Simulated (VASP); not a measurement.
# W12C13 in VASP: single point with PBE

Aim: the single point of W12C13 with PBE.

Program: VASP 6.6.1. These are calculated values, not measurements. Logs are shortened: lines on timing, memory, paths and dates and some standing lists are left out, and cuts for length are marked.

## 1. The cell of the first run

The cell holds a slab with vacuum, 25 atoms: a = 5.799 Å, b = 5.799 Å, c = 20.076 Å, α = 90.00°, β = 90.00°, γ = 120.00°.

## 2. Single point, PBE

Contents of INCAR:

```
  PREC = Accurate
  ENCUT = 520
  EDIFF = 1E-7
  ISMEAR = -1
  SIGMA = 0.1
  LREAL = Auto
  LASPH = True
  NELM = 80
  ALGO = Normal
  ISIF = 2
  LWAVE = False
  LCHARG = True
  GGA = PE
  LELF = True
  LVHAR = True
  NBANDS = 128
```

Contents of KPOINTS:

```
regular mesh
0
Gamma
  3 3 1
```

Contents of POSCAR:

```
W12C13
1.0
    5.7990000000      0.0000000000      0.0000000000
   -2.8995000000      5.0220810000      0.0000000000
    0.0000000000      0.0000000000     20.0755000000
W C
12 13
Direct
    0.0000000000      0.0000000000      0.0498120097
   -0.0048648162      0.0009535888      0.1921230854
   -0.0148439889     -0.0006198626      0.3391332719
    0.0000000498      0.5000000996      0.0498120097
   -0.0048767114      0.4996813074      0.1920903091
   -0.0145286691      0.4998017754      0.3388562676
    0.5000000000      0.0000000000      0.0498120097
    0.4952397374      0.0004691282      0.1924431272
    0.4842983519     -0.0008118149      0.3409339742
    0.5000000498      0.5000000996      0.0498120097
    0.4958964991      0.5003630965      0.1896405071
    0.4890613797      0.5014871325      0.3248903888
    0.3333333831      0.1666667662      0.1203009140
    0.3250963698      0.1636112600      0.2602674404
    0.3302463534      0.2073976903      0.4017311649
    0.3333333333      0.6666666667      0.1203009140
    0.3250411133      0.6707685519      0.2600317800
    0.3314687552      0.6422891228      0.4016585390
    0.8333333831      0.1666667662      0.1203009140
    0.8231307776      0.1663864044      0.2635584668
    0.8167017537      0.1685078357      0.3949680456
    0.8333333333      0.6666666667      0.1203009140
    0.8278816323      0.6683916488      0.2597296705
    0.7813524156      0.6497463900      0.3973085104
    1.4276236052      0.4735224302      0.4260924510
```

Potentials or basis: VASP PAW PBE potentials, release 64 (W_sv, C).

The run is started by

```
> cat potpaw_PBE.64/W_sv/POTCAR potpaw_PBE.64/C/POTCAR > POTCAR
> mpirun -np 1 vasp_std > vasp.out
```

OUTCAR:

```text
PREC = Accurate
   ENCUT = 520
   EDIFF = 1E-7
   ISMEAR = -1
   LREAL = Auto
   LASPH = True
   NELM = 80
   ISIF = 2
   GGA = PE

 ion  position               nearest neighbor table
   1  0.000  0.000  0.050-  22 2.19  13 2.19  19 2.19   2 2.86  10 2.90   4 2.90   7 2.90   7 2.90
                            10 2.90   4 2.90
   2  0.995  0.001  0.192-  14 2.15  23 2.15  19 2.19  22 2.21  20 2.22  13 2.23   1 2.86   5 2.89
                             8 2.90  11 2.90  11 2.90   8 2.90   5 2.91   3 2.95
   3  0.985  0.999  0.339-  21 2.03  24 2.12  15 2.15  20 2.24  23 2.30  14 2.33   9 2.90  12 2.90
                             6 2.90   6 2.90   9 2.90  12 2.93   2 2.95
   4  0.000  0.500  0.050-  16 2.19  22 2.19  19 2.19   5 2.86   7 2.90   1 2.90  10 2.90  10 2.90
                             1 2.90   7 2.90
   5  0.995  0.500  0.192-  17 2.15  23 2.17  22 2.19  20 2.20  19 2.21  16 2.23   4 2.86   2 2.89
                             8 2.90  11 2.90   8 2.90  11 2.90   2 2.91   6 2.95
   6  0.985  0.500  0.339-  21 2.01  24 2.14  18 2.15  20 2.26  23 2.28  17 2.33   9 2.89  12 2.90
                             3 2.90   3 2.90   9 2.90  12 2.93   5 2.95
   7  0.500  0.000  0.050-  16 2.19  19 2.19  13 2.19   8 2.86  10 2.90   4 2.90   1 2.90   1 2.90
                             4 2.90  10 2.90
   8  0.495  0.000  0.192-  17 2.14  14 2.16  20 2.18  13 2.19  16 2.22  19 2.23   7 2.86   5 2.90
                             2 2.90  11 2.90   2 2.90   5 2.90  11 2.90   9 2.98
   9  0.484  0.999  0.341-  21 1.99  18 2.17  15 2.20  14 2.29  20 2.30  17 2.31   6 2.89   3 2.90
                             3 2.90   6 2.90  12 2.92  12 2.92   8 2.98
  10  0.500  0.500  0.050-  22 2.19  16 2.19  13 2.19  11 2.81   1 2.90   7 2.90   4 2.90   4 2.90
                             7 2.90   1 2.90
  11  0.496  0.500  0.190-  16 2.16  13 2.18  23 2.18  22 2.19  14 2.21  17 2.22  12 2.72  10 2.81
                             5 2.90   8 2.90   2 2.90   2 2.90   5 2.90   8 2.90
  12  0.489  0.501  0.325-  25 2.06  24 2.07  17 2.12  14 2.14  15 2.14  23 2.15  18 2.15  11 2.72
                             3 2.90   6 2.90   9 2.92   9 2.92   6 2.93   3 2.93
  13  0.333  0.167  0.120-  11 2.18  10 2.19   1 2.19   7 2.19   8 2.19   2 2.23
  14  0.325  0.164  0.260-  12 2.14   2 2.15   8 2.16  11 2.21   9 2.29   3 2.33
  15  0.330  0.207  0.402-  25 1.44  12 2.14   3 2.15   9 2.20
  16  0.333  0.667  0.120-  11 2.16   4 2.19  10 2.19   7 2.19   8 2.22   5 2.23
  17  0.325  0.671  0.260-  12 2.12   8 2.14   5 2.15  11 2.22   9 2.31   6 2.33
  18  0.331  0.642  0.402-  25 1.43  12 2.15   6 2.15   9 2.17
  19  0.833  0.167  0.120-   2 2.19   4 2.19   7 2.19   1 2.19   5 2.21   8 2.23
  20  0.823  0.166  0.264-   8 2.18   5 2.20   2 2.22   3 2.24   6 2.26   9 2.30
  21  0.817  0.169  0.395-   9 1.99   6 2.01   3 2.03
  22  0.833  0.667  0.120-   5 2.19  10 2.19   4 2.19   1 2.19  11 2.19   2 2.21
  23  0.828  0.668  0.260-  12 2.15   2 2.15   5 2.17  11 2.18   6 2.28   3 2.30
  24  0.781  0.650  0.397-  25 1.87  12 2.07   3 2.12   6 2.14
  25  0.428  0.474  0.426-  18 1.43  15 1.44  24 1.87  12 2.06

  LATTYP: Found a hexagonal cell.
 ALAT       =     5.7990000000
 C/A-ratio  =     3.4618899810

  Lattice vectors:

 A1 = (   5.7990000000,   0.0000000000,   0.0000000000)
 A2 = (  -2.8995000000,   5.0220810000,   0.0000000000)
 A3 = (   0.0000000000,   0.0000000000,  20.0755000000)

Analysis of symmetry for initial positions (statically):
=====================================================================
 Subroutine PRICEL returns:
 Original cell was already a primitive cell.

 Routine SETGRP: Setting up the symmetry group for a
 hexagonal supercell.

 Subroutine GETGRP returns: Found  1 space group operations
 (whereof  1 operations were pure point group operations)
 out of a pool of 24 trial point group operations.

The static configuration has the point symmetry C_1 .

Analysis of symmetry for dynamics (positions and initial velocities):
=====================================================================
 Subroutine PRICEL returns:
 Original cell was already a primitive cell.

 Routine SETGRP: Setting up the symmetry group for a
 hexagonal supercell.

 Subroutine GETGRP returns: Found  1 space group operations
 (whereof  1 operations were pure point group operations)
 out of a pool of 24 trial point group operations.

The dynamic configuration has the point symmetry C_1 .

 Subroutine INISYM returns: Found  1 space group operations
 (whereof  1 operations are pure point group operations),
 and found     1 'primitive' translations

----------------------------------------------------------------------------------------

                                     Primitive cell

[... 66 lines left out ...]

 KPOINTS: regular mesh

Automatic generation of k-mesh.
 Grid dimensions read from file:
 generate k-points for:    3    3    1

 Generating k-lattice:

  Cartesian coordinates                     Fractional coordinates (reciprocal lattice)
     0.057481175  0.033186774  0.000000000     0.333333333 -0.000000000  0.000000000
     0.000000000  0.066373548  0.000000000     0.000000000  0.333333333  0.000000000
     0.000000000  0.000000000  0.049811960     0.000000000  0.000000000  1.000000000

  Length of vectors
     0.066373545  0.066373548  0.049811960

  Shift w.r.t. Gamma in fractional coordinates (k-lattice)
     0.000000000  0.000000000  0.000000000

 Subroutine IBZKPT returns following result:
 ===========================================

 Found      5 irreducible k-points:

 Following reciprocal coordinates:
            Coordinates               Weight
  0.000000  0.000000  0.000000      1.000000
  0.333333  0.000000  0.000000      2.000000
  0.000000  0.333333  0.000000      2.000000
 -0.333333  0.333333  0.000000      2.000000
  0.333333  0.333333  0.000000      2.000000
   k-points           NKPTS =      5   k-points in BZ     NKDIM =      5   number of bands    NBANDS=    128
   number of dos      NEDOS =    301   number of ions     NIONS =     25
   total plane-waves  NPLWV = 345600
   dimension x,y,z NGX =    48 NGY =   48 NGZ =  150
   dimension x,y,z NGXF=    96 NGYF=   96 NGZF=  300
   ions per type =              12  13
   NGX,Y,Z   is equivalent  to a cutoff of  13.76, 13.76, 12.42 a.u.
   NGXF,Y,Z  is equivalent  to a cutoff of  27.52, 27.52, 24.84 a.u.
 SYSTEM =  unknown system
   PREC   = accura    normal or accurate (medium, high low for compatibility)
   ISTART =      0    job   : 0-new  1-cont  2-samecut
   ICHARG =      2    charge: 1-file 2-atom 10-const
   ISPIN  =      1    spin polarized calculation?
   LNONCOLLINEAR =      F non collinear calculations
   LSORBIT =      F    spin-orbit coupling
   LASPH  =      T    aspherical Exc in radial PAW
   ENCUT  =  520.0 eV  38.22 Ry    6.18 a.u.  10.78 10.78 37.33*2*pi/ulx,y,z
   NELM   =     80;   NELMIN=  2; NELMDL= -5     # of ELM steps
   EDIFF  = 0.1E-06   stopping-criterion for ELM
   LREAL  =      T    real-space projection
   EDIFFG = 0.1E-05   stopping-criterion for IOM
   NSW    =      0    number of steps for IOM
   IBRION =     -1    ionic relax: 0-MD 1-quasi-New 2-CG
   NFREE  =      0    steps in history (QN), initial steepest desc. (CG)
   ISIF   =      2    stress and relaxation
   ISYM   =      2    0-nonsym 1-usesym 2-fastsym
   POTIM  = 0.5000    time-step for ionic-motion
   TEBEG  =    0.0;   TEEND  =   0.0 temperature during run
   PSTRESS=    0.0 pullay stress
   NELECT =     220.0000    total number of electrons
   NUPDOWN=      -1.0000    fix difference up-down
   EMIN   =  10.00;   EMAX   =-10.00  energy-range for DOS
   EFERMI =   0.00;   METHOD = LEGACY
   ISMEAR =    -1;   SIGMA  =   0.10  broadening in eV -4-tet -1-fermi 0-gaus
   EFERMI_NEDOS =   21; number of points for ismear=-14 and -15
   IALGO  =     38    algorithm
   IMIX   =      4    mixing-type and parameters
     AMIX     =   0.40;   BMIX     =  1.00
     AMIX_MAG =   1.60;   BMIX_MAG =  1.00
  volume/ion in A,a.u.               =      23.39       157.82
  Fermi-wavevector in a.u.,A,eV,Ry     =   1.181902  2.233470 19.005862  1.396891
  Thomas-Fermi vector in A             =   2.318166
   LORBIT       =      0    0 simple, 1 ext, 2 COOP (PROOUT), +10 PAW based schemes
   GGA     = PE    functional components
[... 5 lines left out ...]
 non-spin polarized calculation
  energy-cutoff  :      520.00
  volume of cell :      584.66
 maximum number of plane-waves:     15795
 NGX is ok and might be reduce to    48

 number of electron     219.9999996 magnetization

 Free energy of the ion-electron system (eV)
  ---------------------------------------------------
  ext. energy  EPLUGINS =         0.00000000
  ---------------------------------------------------
  free energy    TOTEN  =      -262.04212397 eV

  energy without entropy =     -261.79301075  energy(sigma->0) =     -261.91756736

 E-fermi :   1.6488     XC(G=0):  -7.0246

 val. band max:        1.6353863005   @ k =  -0.3333   0.3333   0.0000
 cond. band min:       1.6514440858   @ k =   0.0000   0.3333   0.0000
 fundamental gap:      0.0160577853
 Fermi energy:         1.6487990496

 k-point     1 :       0.0000    0.0000    0.0000
  band No.  band energies     occupation
      1     -72.3790      2.00000
      2     -72.3523      2.00000
      3     -72.3278      2.00000
      4     -72.3235      2.00000
      5     -72.3062      2.00000
      6     -72.2946      2.00000
[... 614 lines left out ...]
    121       3.8338      0.00000
    122       3.8838      0.00000
 [bands above 122 left out]

------------------------ aborting loop because EDIFF is reached ----------------------------------------

  FORCE on cell =-STRESS in cart. coord.  units (eV):
  Direction    XX          YY          ZZ          XY          YZ          ZX
  --------------------------------------------------------------------------------------
  -------------------------------------------------------------------------------------
  Total       -0.5599789     -0.8075609     -1.2195078      0.9082516      1.0729661      6.7375449
  in kB       -1.5345429     -2.2130064     -3.3418886      2.4889350      2.9403119     18.4632888
  external PRESSURE =      -2.3631460 kB  Pullay stress =       0.0000000 kB

 VOLUME and BASIS-vectors are now :
 -----------------------------------------------------------------------------
  energy-cutoff  :      520.00
  volume of cell :      584.66
      direct lattice vectors                 reciprocal lattice vectors
     5.799000000  0.000000000  0.000000000     0.172443525  0.099560322  0.000000000
    -2.899500000  5.022081000  0.000000000     0.000000000  0.199120643  0.000000000
     0.000000000  0.000000000 20.075500000     0.000000000  0.000000000  0.049811960

 POSITION                                       TOTAL-FORCE (eV/Angst)
 -----------------------------------------------------------------------------------
      0.00000      0.00000      1.00000        -0.062131      0.025702      0.810975
      5.76802      0.00479      3.85697        -0.000502     -0.004299      0.040248
      2.81522      5.01897      6.80827        -0.041764     -0.246785      0.214872
     -1.44975      2.51104      1.00000        -0.033454     -0.022135      0.808803
      4.32189      2.50944      3.85631         0.005706     -0.016876      0.042010
      4.26557      2.51005      6.80271        -0.251437      0.023891      0.236787
[... 17 lines left out ...]
      2.64712      3.26308      7.97617        -0.565491     -0.347981      0.492810
      1.10681      2.37807      8.55402         2.054117      1.043114      0.390648
 -----------------------------------------------------------------------------------
    total drift:                                0.001952     -0.011222      0.012764

  FREE ENERGIE OF THE ION-ELECTRON SYSTEM (eV)
  ---------------------------------------------------
  free  energy   TOTEN  =      -262.0421239700 eV

  energy  without entropy=     -261.7930107457  energy(sigma->0) =     -261.91756736
```

It took 47 min on 1 thread of Oxide Virtual Turin-like, shared host; peak memory 0.78 GiB.

What came out:

| Property | Result |
| --- | --- |
| Free energy | -262.0421 eV |
| Largest force | 2.337 eV/Å |
| Band gap on the k mesh | zero (bands 110 and 111 overlap by 0.69 eV) |

Forces on the atoms (eV/Å):
```
W   -0.062  0.026  0.811
W   -0.001 -0.004  0.040
W   -0.042 -0.247  0.215
W   -0.033 -0.022  0.809
W    0.006 -0.017  0.042
W   -0.251  0.024  0.237
W   -0.041  0.004  0.851
W    0.034  0.007 -0.032
W   -0.019 -0.074 -0.010
W   -0.027  0.002  0.503
W    0.007 -0.008 -0.154
W   -0.254 -0.182 -0.396
C   -0.154 -0.196 -0.856
C   -0.001 -0.106 -0.124
C   -0.120 -0.035 -0.195
C   -0.362  0.144 -0.878
C   -0.072  0.012 -0.121
C   -0.052 -0.152 -0.219
C   -0.162  0.022 -0.796
C    0.053  0.010  0.123
C    0.080  0.000  0.112
C   -0.010  0.105 -0.853
C   -0.006 -0.006  0.007
C   -0.565 -0.348  0.493
C    2.054  1.043  0.391
```

Caveat: the k points lie up to 0.42 Å⁻¹ apart, too coarse for converged energies and pressures of a metal; there is no dipole correction, which matters where the two faces differ; spin-orbit coupling is left out, which moves the levels of the heavy elements.
